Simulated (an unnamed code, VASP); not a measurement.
## LiF: VASP beside the unnamed code

```
F Li
1.0
     3.08121    0.00000    0.00000
    -1.54061    2.66841    0.00000
     0.00000    0.00000    4.83916
F Li
2 2
Cartesian
  1.5406 0.8895 2.3898
  0.0000 1.7789 4.8094
  1.5406 0.8895 4.2640
  0.0000 1.7789 1.8445
```

Alike in both runs: task single point; functional PBE; k mesh 10 × 10 × 6; occupations fermi-dirac, width 0.05 eV; no spin polarisation.

```csv
,VASP,unnamed code
version,VASP 6.6.1,unnamed code
potentials or method,"VASP PAW PBE potentials, release 64 (F, Li_sv)",unnamed-code PAW
plane-wave cutoff (eV),520,420
valence electrons in the cell,20,20
```

The unnamed code gave:

| Quantity | Value |
| --- | --- |
| gap on the k mesh at the Fermi level (eV) | 7.82 |
| least direct gap on the mesh (eV) | 7.82 |

Question: Which values does VASP return?

Answer: gap on the k mesh at the Fermi level (eV): 7.80; least direct gap on the mesh (eV): 7.80.

Noted on VASP's run: the cutoff is under 1.25 times that of the potentials, so the pressure is a little rough.

How long it took:

|  | VASP | unnamed code |
| --- | --- | --- |
| wall time | not given | 1.1 s |
| run on | 1 core | 2 threads |
| processor | Intel Xeon Platinum 8259CL (Skylake/Cascade Lake) | Arm Neoverse V2 |
| launch command | `mpirun -np 1 vasp_std > vasp.out` | `dft run input.yaml --threads 2 --pin off --max-ram 5120MiB --backend cpu --events-out ev --progress --plain --runs-dir out` |

Each time is that of a single run on a shared host, so it is rough. A run may also have computed things that aren't shown. The unnamed code was a development build.
